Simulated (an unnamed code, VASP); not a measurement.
**One calculation of W, two programs**

Contents of INCAR:

```
PREC = Accurate
ENCUT = 520
EDIFF = 1E-6
ISMEAR = 0
SIGMA = 0.1
LREAL = F
LASPH = T
NELM = 80
ALGO = Normal
ISIF = 2
LWAVE = F
LCHARG = F
LDIPOL = T
IDIPOL = 3
DIPOL = 0.5 0.5 0.500
GGA = PS
NBANDS = 43
```

Contents of KPOINTS:

```
Automatic mesh
0
Gamma
  12 12 1
```

Contents of POSCAR:

```
W
1.0
    2.8270069242      0.0000000000      0.0000000000
   -1.4135034621      2.4482598130      0.0000000000
    0.0000000000      0.0000000000     24.2329659515
W
5
Direct
    0.6666666667      0.3333333333      0.3094957512
    0.3333333333      0.6666666667      0.4047478756
    0.0000000000      0.0000000000      0.5000000000
    0.6666666667      0.3333333333      0.5952521244
    0.3333333333      0.6666666667      0.6905042488
```

Input for the unnamed code:

```yaml
crystal:
  lattice:
    - [2.8270069242, 0.0, 0.0]
    - [-1.4135034621, 2.448259813, 0.0]
    - [0.0, 0.0, 24.2329659515]
  atoms:
    - { symbol: W, position: [0.6666666667, 0.3333333333, 0.3094957512] }
    - { symbol: W, position: [0.3333333333, 0.6666666667, 0.4047478756] }
    - { symbol: W, position: [0.0, 0.0, 0.5] }
    - { symbol: W, position: [0.6666666667, 0.3333333333, 0.5952521244] }
    - { symbol: W, position: [0.3333333333, 0.6666666667, 0.6905042488] }
basis:
  ecutwfc: 420
kpoints:
  mp_grid: { grid: [12, 12, 1] }
hamiltonian:
  xc: pbesol
scf:
  occupations: { method: gaussian, width: 0.1 }
output:
  forces: true
  stress: true
  eigenvalues: true
  write_density: true
  write_potential: true
  elf: true
  volumetric_format: npy
efield:
  axis: 3
  dipole_correction: true
  ramp_width: 0.04
```

Alike in both runs: task single point; functional PBEsol; k mesh 12 × 12 × 1; occupations gaussian, width 0.1 eV; no spin polarisation.

|  | VASP | unnamed code |
| --- | --- | --- |
| version | VASP 6.6.1 | unnamed code |
| potentials or method | VASP PAW PBE potentials, release 64 (W_sv) | scalar-relativistic, plane waves, PAW |
| plane-wave cutoff (eV) | 520 | 420 |
| valence electrons in the cell | 70 | 70 |

|  | VASP | unnamed code | unnamed code less VASP |
| --- | --- | --- | --- |
| gap on the k mesh at the Fermi level (eV) | none | none | - |
| rms of the force components (eV/Å) | 0.117 | 0.111 | -0.0061 |

VASP's potentials were made for PBE, not for PBEsol. Atom by atom the forces differ by 0.011 eV/Å (rms over components). A gap of «none» marks a metal or a gap that the smearing closes. The unnamed code's warnings: xc potential rough in thin density.

Spin-orbit coupling is off throughout.

Run times:

- unnamed code: 20 s of wall time on 1 thread of an Intel Xeon Platinum 8259CL (Skylake/Cascade Lake), started by `dft run input.yaml --threads 1 --pin off --max-ram 2560MiB --backend cpu --events-out ev --progress --plain --runs-dir out`.

Each time is that of a single run on a shared host, so it is rough. A time includes anything else that the run computed. The unnamed code was a development build. These times show the scale of the cost.
